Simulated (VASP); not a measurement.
# Mg5Se2 (P6mm) in VASP: single point with PBE

Aim: the single point of Mg5Se2 with PBE.

All numbers are computed with VASP 6.6.1; they aren't measurements. Logs are shortened: lines on timing, memory, paths and dates and some standing lists are left out, and cuts for length are marked.

## Step 1: The cell of the first run

The structure is hexagonal, space group P6mm (No. 183). Conventional cell: a = 6.554 Å, b = 6.554 Å, c = 5.490 Å, α = 90.00°, β = 90.00°, γ = 120.00°. Mg (site symmetry 2mm) has 2 Se at 2.56 Å and 8 Mg at 3.28 to 3.59 Å within 3.6 Å. Within 3.6 Å of Mg (site symmetry 6mm) lie 8 Mg at 2.73 to 3.59 Å. Mg (site symmetry 6mm) has 8 Mg at 2.73 to 3.53 Å within 3.6 Å. Within 3.4 Å of Se (site symmetry 3m) lie 3 Mg at 2.56 Å.

The cell was generated, and may not be a known phase.

## Step 2: Single point, PBE

INCAR reads:

```
SYSTEM = Mg5Se2
PREC = Accurate
ENCUT = 600
EDIFF = 1E-6
ISMEAR = 0
SIGMA = 0.2
LREAL = .False.
LASPH = .True.
NELM = 120
ALGO = Normal
ISIF = 2
LWAVE = .False.
LCHARG = .False.
GGA = PE
NBANDS = 20
GGA_COMPAT = .False.
```

KPOINTS reads:

```
Automatic mesh
0
Gamma
  3 3 4
  0 0 0
```

POSCAR reads:

```
Mg5Se2
1.0
    6.5536643583      0.0000000000      0.0000000000
   -3.2768321791      5.6756398221      0.0000000000
    0.0000000000      0.0000000000      5.4898969138
Mg Se
5 2
Direct
    0.5000000000      0.0000000000      0.3108570101
    0.0000000000      0.5000000000      0.3108570101
    0.5000000000      0.5000000000      0.3108570101
    0.0000000000      0.0000000000      0.5762769835
    0.0000000000      0.0000000000      0.0730930119
    0.3333333333      0.6666666667      0.6254134271
    0.6666666667      0.3333333333      0.6254134271
```

Potentials or basis: VASP PAW PBE potentials, release 64 (Mg, Se).

On the command line:

```sh
cat potpaw_PBE.64/Mg/POTCAR potpaw_PBE.64/Se/POTCAR > POTCAR
mpirun -np 1 vasp_std > vasp.out
```

OUTCAR:

```text
SYSTEM = Mg5Se2
   PREC = Accurate
   ENCUT = 600
   EDIFF = 1E-6
   ISMEAR = 0
   LREAL = .False.
   LASPH = .True.
   NELM = 120
   ISIF = 2
   GGA = PE

 ion  position               nearest neighbor table
   1  0.500  0.000  0.311-   6 2.56   7 2.56   3 3.28   3 3.28   2 3.28   2 3.28   5 3.53   5 3.53
                             4 3.59   4 3.59
   2  0.000  0.500  0.311-   6 2.56   7 2.56   1 3.28   1 3.28   3 3.28   3 3.28   5 3.53   5 3.53
                             4 3.59   4 3.59
   3  0.500  0.500  0.311-   6 2.56   7 2.56   1 3.28   1 3.28   2 3.28   2 3.28   5 3.53   5 3.53
                             4 3.59   4 3.59
   4  0.000  0.000  0.576-   5 2.73   5 2.76   2 3.59   2 3.59   3 3.59   3 3.59   1 3.59   1 3.59

   5  0.000  0.000  0.073-   4 2.73   4 2.76   2 3.53   2 3.53   3 3.53   3 3.53   1 3.53   1 3.53

   6  0.333  0.667  0.625-   1 2.56   2 2.56   3 2.56
   7  0.667  0.333  0.625-   1 2.56   2 2.56   3 2.56

  LATTYP: Found a hexagonal cell.
 ALAT       =     6.5536643583
 C/A-ratio  =     0.8376835635

  Lattice vectors:

 A1 = (   6.5536643583,   0.0000000000,   0.0000000000)
 A2 = (  -3.2768321791,   5.6756398221,   0.0000000000)
 A3 = (   0.0000000000,   0.0000000000,   5.4898969138)

Analysis of symmetry for initial positions (statically):
=====================================================================
 Subroutine PRICEL returns:
 Original cell was already a primitive cell.

 Routine SETGRP: Setting up the symmetry group for a
 hexagonal supercell.

 Subroutine GETGRP returns: Found 12 space group operations
 (whereof 12 operations were pure point group operations)
 out of a pool of 24 trial point group operations.

The static configuration has the point symmetry C_6v.

Analysis of symmetry for dynamics (positions and initial velocities):
=====================================================================
 Subroutine PRICEL returns:
 Original cell was already a primitive cell.

 Routine SETGRP: Setting up the symmetry group for a
 hexagonal supercell.

 Subroutine GETGRP returns: Found 12 space group operations
 (whereof 12 operations were pure point group operations)
 out of a pool of 24 trial point group operations.

The dynamic configuration has the point symmetry C_6v.

 Subroutine INISYM returns: Found 12 space group operations
 (whereof 12 operations are pure point group operations),
 and found     1 'primitive' translations

----------------------------------------------------------------------------------------

                                     Primitive cell

  volume of cell :     204.2035

  direct lattice vectors                    reciprocal lattice vectors
     6.553664358  0.000000000  0.000000000     0.152586392  0.088095795  0.000000000
    -3.276832179  5.675639822  0.000000000     0.000000000  0.176191589  0.000000000
     0.000000000  0.000000000  5.489896914     0.000000000  0.000000000  0.182152783

  length of vectors
     6.553664358  6.553664358  5.489896914     0.176191589  0.176191589  0.182152783

  position of ions in fractional coordinates (direct lattice)
     0.500000000  0.000000000  0.310857010
     0.000000000  0.500000000  0.310857010
     0.500000000  0.500000000  0.310857010
     0.000000000  0.000000000  0.576276984
     0.000000000  0.000000000  0.073093012
     0.333333333  0.666666667  0.625413427
     0.666666667  0.333333333  0.625413427

  ion indices of the primitive-cell ions
   primitive index   ion index
                 1           1
                 2           2
                 3           3
                 4           4
                 5           5
                 6           6
                 7           7

----------------------------------------------------------------------------------------

 KPOINTS: Automatic mesh

Automatic generation of k-mesh.
 Grid dimensions read from file:
 generate k-points for:    3    3    4

 Generating k-lattice:

  Cartesian coordinates                     Fractional coordinates (reciprocal lattice)
     0.050862131  0.029365265  0.000000000     0.333333333  0.000000000  0.000000000
     0.000000000  0.058730530  0.000000000     0.000000000  0.333333333  0.000000000
     0.000000000  0.000000000  0.045538196     0.000000000  0.000000000  0.250000000

  Length of vectors
     0.058730530  0.058730530  0.045538196

  Shift w.r.t. Gamma in fractional coordinates (k-lattice)
     0.000000000  0.000000000  0.000000000

 Subroutine IBZKPT returns following result:
 ===========================================

 Found      9 irreducible k-points:

 Following reciprocal coordinates:
            Coordinates               Weight
  0.000000  0.000000  0.000000      1.000000
  0.333333  0.000000  0.000000      6.000000
  0.333333  0.333333  0.000000      2.000000
  0.000000  0.000000  0.250000      2.000000
  0.333333  0.000000  0.250000     12.000000
  0.333333  0.333333  0.250000      4.000000
  0.000000  0.000000  0.500000      1.000000
  0.333333  0.000000  0.500000      6.000000
  0.333333  0.333333  0.500000      2.000000
   k-points           NKPTS =      9   k-points in BZ     NKDIM =      9   number of bands    NBANDS=     20
   number of dos      NEDOS =    301   number of ions     NIONS =      7
   total plane-waves  NPLWV = 139968
   dimension x,y,z NGX =    54 NGY =   54 NGZ =   48
   dimension x,y,z NGXF=   108 NGYF=  108 NGZF=   96
   ions per type =               5   2
   NGX,Y,Z   is equivalent  to a cutoff of  13.70, 13.70, 14.54 a.u.
   NGXF,Y,Z  is equivalent  to a cutoff of  27.40, 27.40, 29.07 a.u.
 SYSTEM =  Mg5Se2
   PREC   = accura    normal or accurate (medium, high low for compatibility)
   ISTART =      0    job   : 0-new  1-cont  2-samecut
   ICHARG =      2    charge: 1-file 2-atom 10-const
   ISPIN  =      1    spin polarized calculation?
   LNONCOLLINEAR =      F non collinear calculations
   LSORBIT =      F    spin-orbit coupling
   LASPH  =      T    aspherical Exc in radial PAW
   ENCUT  =  600.0 eV  44.10 Ry    6.64 a.u.  13.09 13.09 10.96*2*pi/ulx,y,z
   NELM   =    120;   NELMIN=  2; NELMDL= -5     # of ELM steps
   EDIFF  = 0.1E-05   stopping-criterion for ELM
   LREAL  =      F    real-space projection
   EDIFFG = 0.1E-04   stopping-criterion for IOM
   NSW    =      0    number of steps for IOM
   IBRION =     -1    ionic relax: 0-MD 1-quasi-New 2-CG
   NFREE  =      0    steps in history (QN), initial steepest desc. (CG)
   ISIF   =      2    stress and relaxation
   ISYM   =      2    0-nonsym 1-usesym 2-fastsym
   POTIM  = 0.5000    time-step for ionic-motion
   TEBEG  =    0.0;   TEEND  =   0.0 temperature during run
   PSTRESS=    0.0 pullay stress
   NELECT =      22.0000    total number of electrons
   NUPDOWN=      -1.0000    fix difference up-down
   EMIN   =  10.00;   EMAX   =-10.00  energy-range for DOS
   EFERMI =   0.00;   METHOD = LEGACY
   ISMEAR =     0;   SIGMA  =   0.20  broadening in eV -4-tet -1-fermi 0-gaus
   EFERMI_NEDOS =   21; number of points for ismear=-14 and -15
   IALGO  =     38    algorithm
   IMIX   =      4    mixing-type and parameters
     AMIX     =   0.40;   BMIX     =  1.00
     AMIX_MAG =   1.60;   BMIX_MAG =  1.00
  volume/ion in A,a.u.               =      29.17       196.86
  Fermi-wavevector in a.u.,A,eV,Ry     =   0.778983  1.472064  8.256213  0.606815
  Thomas-Fermi vector in A             =   1.881993
   LORBIT       =      0    0 simple, 1 ext, 2 COOP (PROOUT), +10 PAW based schemes
   GGA     = PE    functional components
   LHFCALC =     F    Hartree Fock is set to
   AEXX    =    0.0000 exact exchange contribution
   IVDW    =     0    specifies the selected vdW correction
   LEPSILON=     F    determine dielectric tensor
   LRPA    =     F    only Hartree local field effects (RPA)
 non-spin polarized calculation
 Gauss-broadening in eV      SIGMA  =   0.20
  energy-cutoff  :      600.00
  volume of cell :      204.20
 maximum number of plane-waves:      6840
 NGX is ok and might be reduce to    54

 number of electron      22.0000001 magnetization

 Free energy of the ion-electron system (eV)
  ---------------------------------------------------
  ext. energy  EPLUGINS =         0.00000000
  ---------------------------------------------------
  free energy    TOTEN  =       -15.31777702 eV

  energy without entropy =      -15.23828800  energy(sigma->0) =      -15.27803251

 E-fermi :   1.5368     XC(G=0):  -7.8380

 val. band max:        1.2942517299   @ k =   0.3333   0.3333   0.2500
 cond. band min:       1.5446067798   @ k =   0.3333   0.0000   0.2500
 fundamental gap:      0.2503550499
 Fermi energy:         1.5368458640

 k-point     1 :       0.0000    0.0000    0.0000
  band No.  band energies     occupation
      1     -11.2693      2.00000
      2     -10.6466      2.00000
      3      -2.8746      2.00000
      4      -2.0978      2.00000
      5      -2.0978      2.00000
      6      -1.5968      2.00000
[... 12 lines left out ...]
     19       5.9557      0.00000
     20       6.2946      0.00000

 k-point     2 :       0.3333    0.0000    0.0000
  band No.  band energies     occupation
      1     -11.1455      2.00000
      2     -10.7884      2.00000
      3      -3.0460      2.00000
      4      -2.4328      2.00000
      5      -2.0805      2.00000
      6      -1.3695      2.00000
[... 12 lines left out ...]
     19       5.8492      0.00000
     20       6.1768      0.00000

 k-point     3 :       0.3333    0.3333    0.0000
  band No.  band energies     occupation
      1     -10.9712      2.00000
      2     -10.9712      2.00000
      3      -3.3636      2.00000
      4      -1.9590      2.00000
      5      -1.9590      2.00000
      6      -1.2324      2.00000
[... 12 lines left out ...]
     19       5.8597      0.00000
     20       5.8597      0.00000

 k-point     4 :       0.0000    0.0000    0.2500
  band No.  band energies     occupation
      1     -11.2525      2.00000
      2     -10.6386      2.00000
      3      -3.2616      2.00000
      4      -2.0278      2.00000
      5      -2.0278      2.00000
      6      -1.2547      2.00000
[... 12 lines left out ...]
     19       5.7684      0.00000
     20       7.6852      0.00000

 k-point     5 :       0.3333    0.0000    0.2500
  band No.  band energies     occupation
      1     -11.1306      2.00000
      2     -10.7783      2.00000
      3      -3.0333      2.00000
      4      -2.4096      2.00000
      5      -2.3415      2.00000
      6      -1.6019      2.00000
[... 12 lines left out ...]
     19       5.9641      0.00000
     20       6.5778      0.00000

 k-point     6 :       0.3333    0.3333    0.2500
  band No.  band energies     occupation
      1     -10.9587      2.00000
      2     -10.9587      2.00000
      3      -3.1722      2.00000
      4      -2.2799      2.00000
      5      -2.2799      2.00000
      6      -1.2770      2.00000
[... 12 lines left out ...]
     19       6.0764      0.00000
     20       6.0764      0.00000

 k-point     7 :       0.0000    0.0000    0.5000
  band No.  band energies     occupation
      1     -11.2356      2.00000
      2     -10.6305      2.00000
      3      -3.5567      2.00000
      4      -1.9521      2.00000
      5      -1.9521      2.00000
      6      -1.4860      2.00000
[... 12 lines left out ...]
     19       6.3282      0.00000
     20       7.0565      0.00000

 k-point     8 :       0.3333    0.0000    0.5000
  band No.  band energies     occupation
      1     -11.1155      2.00000
      2     -10.7683      2.00000
      3      -3.1755      2.00000
      4      -2.3890      2.00000
      5      -2.2391      2.00000
      6      -1.8517      2.00000
[... 12 lines left out ...]
     19       6.6078      0.00000
     20       6.8272      0.00000

 k-point     9 :       0.3333    0.3333    0.5000
  band No.  band energies     occupation
      1     -10.9462      2.00000
      2     -10.9462      2.00000
      3      -2.9056      2.00000
      4      -2.5576      2.00000
      5      -2.5576      2.00000
      6      -1.2757      2.00000
[... 12 lines left out ...]
     19       6.2619      0.00000
     20       6.6713      0.00000

------------------------ aborting loop because EDIFF is reached ----------------------------------------

  FORCE on cell =-STRESS in cart. coord.  units (eV):
  Direction    XX          YY          ZZ          XY          YZ          ZX
  --------------------------------------------------------------------------------------
  -------------------------------------------------------------------------------------
  Total        0.0687508      0.0687508      0.8246902      0.0000000      0.0000000      0.0000000
  in kB        0.5394175      0.5394175      6.4705055      0.0000000      0.0000000      0.0000000
  external PRESSURE =       2.5164469 kB  Pullay stress =       0.0000000 kB

 VOLUME and BASIS-vectors are now :
 -----------------------------------------------------------------------------
  energy-cutoff  :      600.00
  volume of cell :      204.20
      direct lattice vectors                 reciprocal lattice vectors
     6.553664358  0.000000000  0.000000000     0.152586392  0.088095795  0.000000000
    -3.276832179  5.675639822  0.000000000     0.000000000  0.176191589  0.000000000
     0.000000000  0.000000000  5.489896914     0.000000000  0.000000000  0.182152783

 POSITION                                       TOTAL-FORCE (eV/Angst)
 -----------------------------------------------------------------------------------
      3.27683      0.00000      1.70657         0.000000     -0.000000     -0.007367
     -1.63842      2.83782      1.70657         0.000000     -0.000000     -0.007367
      1.63842      2.83782      1.70657         0.000000     -0.000000     -0.007367
      0.00000      0.00000      3.16370         0.000000     -0.000000     -0.002652
      0.00000      0.00000      0.40127         0.000000     -0.000000      0.009846
     -0.00000      3.78376      3.43346        -0.000000      0.000000      0.007453
      3.27683      1.89188      3.43346         0.000000     -0.000000      0.007453
 -----------------------------------------------------------------------------------
    total drift:                                0.000000      0.000000     -0.000345

  FREE ENERGIE OF THE ION-ELECTRON SYSTEM (eV)
  ---------------------------------------------------
  free  energy   TOTEN  =       -15.3177770160 eV

  energy  without entropy=      -15.2382879960  energy(sigma->0) =      -15.27803251
```

Wall time 39 s (1 thread of Intel Xeon 8481C, shared host); peak memory 0.36 GiB.

What came out:

| Quantity | Value |
| --- | --- |
| Free energy | -15.3178 eV |
| Pressure | 0.3 GPa |
| Largest force | 0.010 eV/Å |
| Band gap on the k mesh | zero (bands 11 and 12 overlap by 1.08 eV) |

Forces in eV/Å, atoms in the order of the input:
```
Mg   0.000  0.000 -0.007
Mg   0.000  0.000 -0.007
Mg   0.000  0.000 -0.007
Mg   0.000  0.000 -0.003
Mg   0.000  0.000  0.010
Se   0.000  0.000  0.007
Se   0.000  0.000  0.007
```

Levels at points of the mesh, in eV from the Fermi level:
```csv
k point,band 8,band 9,band 10,band 11,band 12,band 13
"(0.00, 0.00, 0.00)",-2.42,-2.42,-0.64,0.83,0.83,1.02
"(0.00, 0.00, 0.50)",-2.19,-2.14,-1.56,0.33,0.33,0.94
```

Caveat: the k points lie up to 0.37 Å⁻¹ apart, too coarse for converged energies and pressures of a metal.

The gap in the log of VASP goes by the Fermi energy; the results here count the filled bands.